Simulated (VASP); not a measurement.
Write the native input for VASP 6.6.1 that does the following.

| Item | Value |
| --- | --- |
| Task | relaxation of cell and atoms |
| Functional | PBEsol |
| Potentials or basis | VASP PAW PBE potentials, release 64 (Cu) |
| Cutoff | 600 eV |
| k mesh | 11 × 11 × 11 |
| Occupations | fermi-dirac, width 0.05 eV |
| Spin | no spin polarisation |
| Target pressure | 30 GPa |
| Dipole correction | no |
| Further INCAR settings | ALGO = Normal; EDIFF = 1e-07; IBRION = 2; EDIFFG = -0.01; NSW = 60; ISIF = 3 |

The structure of Cu lies in POSCAR:

```
Cu
1.0
    1.2184636900     -3.9763780104      0.0000000000
    1.2184636900      3.9763780104      0.0000000000
    0.0000000000      0.0000000000      2.4754955235
Cu
2
Direct
    0.8661333500      0.1338666500      0.7500000000
    0.1338666500      0.8661333500      0.2500000000
```

These files were run (other wordings do the same):

INCAR

```
PREC = Accurate ; ENCUT = 600
EDIFF = 1E-7 ; ISMEAR = -1
SIGMA = 0.05 ; LREAL = False
LASPH = True ; NELM = 100
ALGO = Normal ; ISIF = 3
LWAVE = False ; LCHARG = False
GGA = PS ; IBRION = 2
NSW = 60 ; EDIFFG = -0.01
PSTRESS = 300.0
```

KPOINTS

```
Automatic mesh
0
Gamma
  11 11 11
```

Potentials or basis: VASP PAW PBE potentials, release 64 (Cu).

Run with:

```sh
$ cat potpaw_PBE.64/Cu/POTCAR > POTCAR
$ mpirun -np 1 vasp_std > vasp.out
```

It gave:

| Quantity | Value |
| --- | --- |
| Relaxed volume | 10.34 Å³/atom |
| Relaxed cell | a = 3.959 Å, b = 3.959 Å, c = 2.366 Å, α = 90.00°, β = 90.00°, γ = 146.10° |
| Space group after relaxing (to 0.1 Å) | Cmcm (No. 63) |
| Energy change on relaxing (the run minimises the enthalpy) | +128.0 meV/atom |
| Ionic steps | 11 |
| Pressure after relaxing | 30.0 GPa |
| Largest force after relaxing | 0.003 eV/Å |
| Band gap on the k mesh | zero (bands 11 and 12 overlap by 5.86 eV) |

Caveat: the cell is relaxed towards a set pressure, so the run minimises the enthalpy, not the energy; the PAW data sets were made with another functional, which shifts forces and pressure a little.

Run time: 9.1 min on 1 thread of Intel(R) Xeon(R) Platinum 8488C (Sapphire Rapids), with other jobs on the host, peak memory 0.24 GiB.
